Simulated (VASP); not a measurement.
Si2C3, 10 atoms in the cell. The structure is tetragonal, space group P4/mbm (No. 127). Conventional cell: a = 5.582 Å, b = 5.582 Å, c = 2.921 Å, α = 90.00°, β = 90.00°, γ = 90.00°. Within 2.5 Å of Si (site symmetry m2m) lie 8 C at 1.91 to 2.41 Å. C (site symmetry m2m) has 6 Si at 1.91 to 2.41 Å and 4 C at 2.52 Å within 2.6 Å. C (site symmetry 4/m) has 4 Si at 2.08 Å and 8 C at 2.52 Å within 2.8 Å. The cell was generated, and may not be a known phase.

| Item | Value |
| --- | --- |
| Program | VASP 6.6.1 |
| Task | single point |
| Functional | PBE |
| Potentials or basis | VASP PAW PBE potentials, release 64 (Si, C) |
| Cutoff | 520 eV |
| k mesh | 8 × 8 × 12 |
| Occupations | gaussian, width 0.1 eV |
| Spin | no spin polarisation |
| Dipole correction | no |
| Further INCAR settings | ALGO = Normal; EDIFF = 1e-07; NBANDS = 31 |

Potentials or basis: VASP PAW PBE potentials, release 64 (Si, C).

The run is started by

```bash
$ cat potpaw_PBE.64/Si/POTCAR potpaw_PBE.64/C/POTCAR > POTCAR
$ mpirun -np 1 vasp_std > vasp.out
```

Hardware: 1 thread of Intel(R) Xeon(R) 6975P-C (Granite Rapids) (shared host).

How long does it take, and how much memory?

It took 2.5 min on 1 thread of Intel(R) Xeon(R) 6975P-C (Granite Rapids), with other jobs on the host, peak memory 0.33 GiB. Counts: scf iterations 15, k points 105.
